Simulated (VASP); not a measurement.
# GaP (GaP (110), 3 layers) in VASP: notebook

GaP (GaP (110), 3 layers) is run at these levels: LDA; tasks: single point.

Program: VASP 6.6.1. These are calculated values, not measurements. Logs are shortened: lines on timing, memory, paths and dates and some standing lists are left out, and cuts for length are marked.

### Step 1. The cell of the first run

The cell holds a slab with vacuum, 6 atoms: a = 3.812 Å, b = 5.391 Å, c = 19.812 Å, α = 90.00°, β = 90.00°, γ = 90.00°.

### Step 2. Single point, LDA

INCAR

```
PREC = Accurate
ENCUT = 520
EDIFF = 1E-6
ISMEAR = -1
SIGMA = 0.02
LREAL = F
LASPH = T
NELM = 100
ALGO = Normal
ISIF = 2
LWAVE = F
LCHARG = F
LDIPOL = T
IDIPOL = 3
DIPOL = 0.5 0.5 0.500
GGA = CA
NBANDS = 36
```

KPOINTS

```
Automatic mesh
0
Gamma
  8 6 1
```

POSCAR

```
GaP
1.0
    3.8120652633      0.0000000000      0.0000000000
    0.0000000000      5.3910743960      0.0000000000
    0.0000000000      0.0000000000     19.8121000000
Ga P
3 3
Direct
    0.2500000000      0.1250000000      0.4037945179
    0.7500000000      0.6250000000      0.5000000000
    0.2500000000      0.1250000000      0.5962054821
    0.7500000000      0.8750000000      0.4037945179
    0.2500000000      0.3750000000      0.5000000000
    0.7500000000      0.8750000000      0.5962054821
```

Potentials or basis: VASP PAW LDA potentials, release 64 (Ga_d, P).

Run with:

```bash
$ cat potpaw_LDA.64/Ga_d/POTCAR potpaw_LDA.64/P/POTCAR > POTCAR
$ mpirun -np 1 vasp_std > vasp.out
```

OUTCAR:

```text
PREC = Accurate
   ENCUT = 520
   EDIFF = 1E-6
   ISMEAR = -1
   LREAL = F
   LASPH = T
   NELM = 100
   ISIF = 2
   GGA = CA

 ion  position               nearest neighbor table
   1  0.250  0.125  0.404-   4 2.33   4 2.33   5 2.33
   2  0.750  0.625  0.500-   5 2.33   5 2.33   6 2.33   4 2.33
   3  0.250  0.125  0.596-   6 2.33   6 2.33   5 2.33
   4  0.750  0.875  0.404-   1 2.33   1 2.33   2 2.33
   5  0.250  0.375  0.500-   2 2.33   2 2.33   3 2.33   1 2.33
   6  0.750  0.875  0.596-   3 2.33   3 2.33   2 2.33

  LATTYP: Found a simple orthorhombic cell.
 ALAT       =     3.8120652633
 B/A-ratio  =     1.4142135624
 C/A-ratio  =     5.1972090275

  Lattice vectors:

 A1 = (   3.8120652633,   0.0000000000,   0.0000000000)
 A2 = (   0.0000000000,   5.3910743960,   0.0000000000)
 A3 = (   0.0000000000,   0.0000000000,  19.8121000000)

Analysis of symmetry for initial positions (statically):
=====================================================================
 Subroutine PRICEL returns:
 Original cell was already a primitive cell.

 Routine SETGRP: Setting up the symmetry group for a
 simple orthorhombic supercell.

 Subroutine GETGRP returns: Found  4 space group operations
 (whereof  2 operations were pure point group operations)
 out of a pool of  8 trial point group operations.

The static configuration has the point symmetry C_1h.
 The point group associated with its full space group is C_2v.

Analysis of symmetry for dynamics (positions and initial velocities):
=====================================================================
 Subroutine PRICEL returns:
 Original cell was already a primitive cell.

 Routine SETGRP: Setting up the symmetry group for a
 simple orthorhombic supercell.

 Subroutine GETGRP returns: Found  4 space group operations
 (whereof  2 operations were pure point group operations)
 out of a pool of  8 trial point group operations.

The dynamic configuration has the point symmetry C_1h.
 The point group associated with its full space group is C_2v.

 Subroutine INISYM returns: Found  4 space group operations
 (whereof  2 operations are pure point group operations),
 and found     1 'primitive' translations

----------------------------------------------------------------------------------------

                                     Primitive cell

  volume of cell :     407.1610

  direct lattice vectors                    reciprocal lattice vectors
     3.812065263  0.000000000  0.000000000     0.262324995  0.000000000  0.000000000
     0.000000000  5.391074396  0.000000000     0.000000000  0.185491783  0.000000000
     0.000000000  0.000000000 19.812100000     0.000000000  0.000000000  0.050474205

  length of vectors
     3.812065263  5.391074396 19.812100000     0.262324995  0.185491783  0.050474205

  position of ions in fractional coordinates (direct lattice)
     0.250000000  0.125000000  0.403794518
     0.750000000  0.625000000  0.500000000
     0.250000000  0.125000000  0.596205482
     0.750000000  0.875000000  0.403794518
     0.250000000  0.375000000  0.500000000
     0.750000000  0.875000000  0.596205482

  ion indices of the primitive-cell ions
   primitive index   ion index
                 1           1
                 2           2
                 3           3
                 4           4
                 5           5
                 6           6

----------------------------------------------------------------------------------------

 KPOINTS: Automatic mesh

Automatic generation of k-mesh.
 Grid dimensions read from file:
 generate k-points for:    8    6    1

 Generating k-lattice:

  Cartesian coordinates                     Fractional coordinates (reciprocal lattice)
     0.032790624  0.000000000  0.000000000     0.125000000  0.000000000  0.000000000
     0.000000000  0.030915297  0.000000000     0.000000000  0.166666667  0.000000000
     0.000000000  0.000000000  0.050474205     0.000000000  0.000000000  1.000000000

  Length of vectors
     0.032790624  0.030915297  0.050474205

  Shift w.r.t. Gamma in fractional coordinates (k-lattice)
     0.000000000  0.000000000  0.000000000

 Subroutine IBZKPT returns following result:
 ===========================================

 Found     20 irreducible k-points:

 Following reciprocal coordinates:
            Coordinates               Weight
  0.000000  0.000000  0.000000      1.000000
  0.125000  0.000000  0.000000      2.000000
  0.250000  0.000000  0.000000      2.000000
  0.375000  0.000000  0.000000      2.000000
  0.500000  0.000000  0.000000      1.000000
  0.000000  0.166667  0.000000      2.000000
[... 12 lines left out ...]
  0.375000  0.500000  0.000000      2.000000
  0.500000  0.500000  0.000000      1.000000
   k-points           NKPTS =     20   k-points in BZ     NKDIM =     20   number of bands    NBANDS=     36
   number of dos      NEDOS =    301   number of ions     NIONS =      6
   total plane-waves  NPLWV = 168000
   dimension x,y,z NGX =    28 NGY =   40 NGZ =  150
   dimension x,y,z NGXF=    56 NGYF=   80 NGZF=  300
   ions per type =               3   3
   NGX,Y,Z   is equivalent  to a cutoff of  12.21, 12.33, 12.59 a.u.
   NGXF,Y,Z  is equivalent  to a cutoff of  24.42, 24.67, 25.17 a.u.
 SYSTEM =  unknown system
   PREC   = accura    normal or accurate (medium, high low for compatibility)
   ISTART =      0    job   : 0-new  1-cont  2-samecut
   ICHARG =      2    charge: 1-file 2-atom 10-const
   ISPIN  =      1    spin polarized calculation?
   LNONCOLLINEAR =      F non collinear calculations
   LSORBIT =      F    spin-orbit coupling
   LASPH  =      T    aspherical Exc in radial PAW
   ENCUT  =  520.0 eV  38.22 Ry    6.18 a.u.   7.09 10.02 36.84*2*pi/ulx,y,z
   NELM   =    100;   NELMIN=  2; NELMDL= -5     # of ELM steps
   EDIFF  = 0.1E-05   stopping-criterion for ELM
   LREAL  =      F    real-space projection
   EDIFFG = 0.1E-04   stopping-criterion for IOM
   NSW    =      0    number of steps for IOM
   IBRION =     -1    ionic relax: 0-MD 1-quasi-New 2-CG
   NFREE  =      0    steps in history (QN), initial steepest desc. (CG)
   ISIF   =      2    stress and relaxation
   ISYM   =      2    0-nonsym 1-usesym 2-fastsym
   POTIM  = 0.5000    time-step for ionic-motion
   TEBEG  =    0.0;   TEEND  =   0.0 temperature during run
   PSTRESS=    0.0 pullay stress
   NELECT =      54.0000    total number of electrons
   NUPDOWN=      -1.0000    fix difference up-down
   EMIN   =  10.00;   EMAX   =-10.00  energy-range for DOS
   EFERMI =   0.00;   METHOD = LEGACY
   ISMEAR =    -1;   SIGMA  =   0.02  broadening in eV -4-tet -1-fermi 0-gaus
   EFERMI_NEDOS =   21; number of points for ismear=-14 and -15
   IALGO  =     38    algorithm
   IMIX   =      4    mixing-type and parameters
     AMIX     =   0.40;   BMIX     =  1.00
     AMIX_MAG =   1.60;   BMIX_MAG =  1.00
  volume/ion in A,a.u.               =      67.86       457.94
  Fermi-wavevector in a.u.,A,eV,Ry     =   0.834867  1.577670  9.483303  0.697003
  Thomas-Fermi vector in A             =   1.948330
   LORBIT       =      0    0 simple, 1 ext, 2 COOP (PROOUT), +10 PAW based schemes
   GGA     = CA    functional components
   LHFCALC =     F    Hartree Fock is set to
   AEXX    =    0.0000 exact exchange contribution
   IVDW    =     0    specifies the selected vdW correction
   LEPSILON=     F    determine dielectric tensor
   LRPA    =     F    only Hartree local field effects (RPA)
 non-spin polarized calculation
  energy-cutoff  :      520.00
  volume of cell :      407.16
 maximum number of plane-waves:     11002
   NGX = 15   NGY = 21   NGZ = 73

 number of electron      54.0000015 magnetization

 dipolmoment           0.000000      0.000000     -0.000000 electrons x Angstroem

 Free energy of the ion-electron system (eV)
  ---------------------------------------------------
  ext. energy  EPLUGINS =         0.00000000
  ---------------------------------------------------
  free energy    TOTEN  =       -27.38363366 eV

  energy without entropy =      -27.37835690  energy(sigma->0) =      -27.38099528

 E-fermi :  -2.2103     XC(G=0):  -3.8319

 val. band max:       -2.2182633326   @ k =   0.5000   0.1667   0.0000
 cond. band min:      -2.1874414473   @ k =   0.5000   0.0000   0.0000
 fundamental gap:      0.0308218853
 Fermi energy:        -2.2102690058

 k-point     1 :       0.0000    0.0000    0.0000
  band No.  band energies     occupation
      1     -17.2867      2.00000
      2     -17.2216      2.00000
      3     -17.2179      2.00000
      4     -17.2090      2.00000
      5     -17.1645      2.00000
      6     -17.1593      2.00000
[... 28 lines left out ...]
     35       2.6671      0.00000
     36       2.8052      0.00000

 k-point     2 :       0.1250    0.0000    0.0000
  band No.  band energies     occupation
      1     -17.2863      2.00000
      2     -17.2207      2.00000
      3     -17.2189      2.00000
      4     -17.2071      2.00000
      5     -17.1714      2.00000
      6     -17.1668      2.00000
[... 28 lines left out ...]
     35       2.7065      0.00000
     36       2.8119      0.00000

 k-point     3 :       0.2500    0.0000    0.0000
  band No.  band energies     occupation
      1     -17.2871      2.00000
      2     -17.2251      2.00000
      3     -17.2193      2.00000
      4     -17.2031      2.00000
      5     -17.1842      2.00000
      6     -17.1752      2.00000
[... 28 lines left out ...]
     35       2.7957      0.00000
     36       3.3074      0.00000
[... 586 lines left out ...]
 k-point    19 :       0.3750    0.5000    0.0000
  band No.  band energies     occupation
      1     -17.2812      2.00000
      2     -17.2278      2.00000
      3     -17.2224      2.00000
      4     -17.2025      2.00000
      5     -17.1932      2.00000
      6     -17.1747      2.00000
[... 28 lines left out ...]
     35       3.2551      0.00000
     36       3.6087      0.00000

 k-point    20 :       0.5000    0.5000    0.0000
  band No.  band energies     occupation
      1     -17.2818      2.00000
      2     -17.2311      2.00000
      3     -17.2253      2.00000
      4     -17.2025      2.00000
      5     -17.1944      2.00000
      6     -17.1746      2.00000
[... 28 lines left out ...]
     35       3.3924      0.00000
     36       3.3945      0.00000

------------------------ aborting loop because EDIFF is reached ----------------------------------------

 vacuum level on the upper side and lower side of the slab       (xc-potential included)        -0.113        -0.113

  FORCE on cell =-STRESS in cart. coord.  units (eV):
  Direction    XX          YY          ZZ          XY          YZ          ZX
  --------------------------------------------------------------------------------------
  -------------------------------------------------------------------------------------
  Total       -2.6540943     -3.6417542      1.4452666      0.0000000      0.0000000      0.0000000
  in kB      -10.4438535    -14.3302924      5.6871200      0.0000000      0.0000000      0.0000000
  external PRESSURE =      -6.3623420 kB  Pullay stress =       0.0000000 kB

 VOLUME and BASIS-vectors are now :
 -----------------------------------------------------------------------------
  energy-cutoff  :      520.00
  volume of cell :      407.16
      direct lattice vectors                 reciprocal lattice vectors
     3.812065263  0.000000000  0.000000000     0.262324995  0.000000000  0.000000000
     0.000000000  5.391074396  0.000000000     0.000000000  0.185491783  0.000000000
     0.000000000  0.000000000 19.812100000     0.000000000  0.000000000  0.050474205

 POSITION                                       TOTAL-FORCE (eV/Angst)
 -----------------------------------------------------------------------------------
      0.95302      0.67388      8.00002         0.000000     -1.352622      0.933898
      2.85905      3.36942      9.90605         0.000000      0.628860      0.000000
      0.95302      0.67388     11.81208         0.000000     -1.352622     -0.933898
      2.85905      4.71719      8.00002         0.000000      0.604086     -1.314514
      0.95302      2.02165      9.90605         0.000000      0.868212      0.000000
      2.85905      4.71719     11.81208        -0.000000      0.604086      1.314514
 -----------------------------------------------------------------------------------
    total drift:                                0.000000      0.000237     -0.000000

  FREE ENERGIE OF THE ION-ELECTRON SYSTEM (eV)
  ---------------------------------------------------
  free  energy   TOTEN  =       -27.3836336645 eV

  energy  without entropy=      -27.3783569015  energy(sigma->0) =      -27.38099528

 vacuum level on the upper side and lower side of the slab         2.811         2.811
```

Wall time 8.9 min (1 thread of Intel Xeon 6975P-C, shared host); peak memory 0.47 GiB.

What came out:

| Quantity | Value |
| --- | --- |
| Free energy | -27.3836 eV |
| Largest force | 1.644 eV/Å |
| Band gap on the k mesh | 0.03 eV, indirect (least direct gap 0.04 eV) |

Forces on the atoms (eV/Å):
```
Ga   0.000 -1.353  0.934
Ga   0.000  0.629  0.000
Ga   0.000 -1.353 -0.934
P    0.000  0.604 -1.315
P    0.000  0.868  0.000
P    0.000  0.604  1.315
```

(Part 1 of 2 ends here.)
